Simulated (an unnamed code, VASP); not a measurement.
# Al: VASP beside the unnamed code

File INCAR:

```
SYSTEM = Al
PREC     = Accurate       ! precision mode
ENCUT    = 600            ! plane-wave cutoff, eV
EDIFF    = 1E-6           ! SCF threshold, eV
ISMEAR   = 0              ! smearing method
SIGMA    = 0.1            ! smearing width, eV
LREAL    = .FALSE.        ! projectors in reciprocal space
LASPH    = .TRUE.         ! aspherical terms in the spheres
NELM     = 100            ! most SCF steps
ALGO     = Fast           ! electronic algorithm
ISIF     = 3              ! what is computed and relaxed
LWAVE    = .FALSE.        ! write WAVECAR
LCHARG   = .FALSE.        ! write CHGCAR
GGA      = PS             ! functional
IBRION   = 2              ! ionic algorithm
NSW      = 90             ! ionic steps
EDIFFG   = -0.04          ! ionic threshold
```

Contents of KPOINTS:

```
Automatic mesh
0
G
  6 6 6
  0 0 0
```

The input POSCAR:

```
Al
1.0
    0.0000000000      2.6598623323      2.6598623323
    2.6598623323      0.0000000000      2.6598623323
    2.6598623323      2.6598623323      0.0000000000
Al
2
Direct
    0.5000000000      0.5000000000      0.5000000000
    0.7500000000      0.7500000000      0.7500000000
```

Input for the unnamed code:

```yaml
crystal:
  lattice:
    - [0.0, 2.6598623323, 2.6598623323]
    - [2.6598623323, 0.0, 2.6598623323]
    - [2.6598623323, 2.6598623323, 0.0]
  atoms:
    - { symbol: Al, position: [0.5, 0.5, 0.5] }
    - { symbol: Al, position: [0.75, 0.75, 0.75] }
basis:
  ecutwfc: 420
kpoints:
  mp_grid: { grid: [6, 6, 6] }
hamiltonian:
  xc: pbesol
scf:
  occupations: { method: gaussian, width: 0.1 }
  lower_state_search: "off"
output:
  forces: true
  stress: true
  eigenvalues: true
relax:
  adjacent_minimum: "off"
  f_tol: 0.04
  max_steps: 70
  cell: { stress_tol: 0.4 }
```

Alike in both runs: task relaxation of cell and atoms; functional PBEsol; k mesh 6 × 6 × 6; occupations gaussian, width 0.1 eV; no spin polarisation.

```csv
,VASP,unnamed code
version,VASP 6.6.1,unnamed code
potentials or method,"VASP PAW PBE potentials, release 64 (Al), cutoff 600 eV","scalar-relativistic, plane waves, PAW"
valence electrons in the cell,6,6
```

VASP gave:

* gap on the k mesh at the Fermi level, each at its own relaxed structure (eV): none
* relaxed volume (Å³/atom): 26.95
* relaxed cell length with the largest relative difference (Å): 4.240

Task: Estimate the unnamed code's values.

Result: gap on the k mesh at the Fermi level, each at its own relaxed structure (eV): none; relaxed volume (Å³/atom): 26.87; relaxed cell length with the largest relative difference (Å): 4.236.

VASP's potentials were made for PBE, not for PBEsol. A gap of «none» marks a metal or a gap that the smearing closes.

Noted on VASP's run: the volume moved by over 15 %.
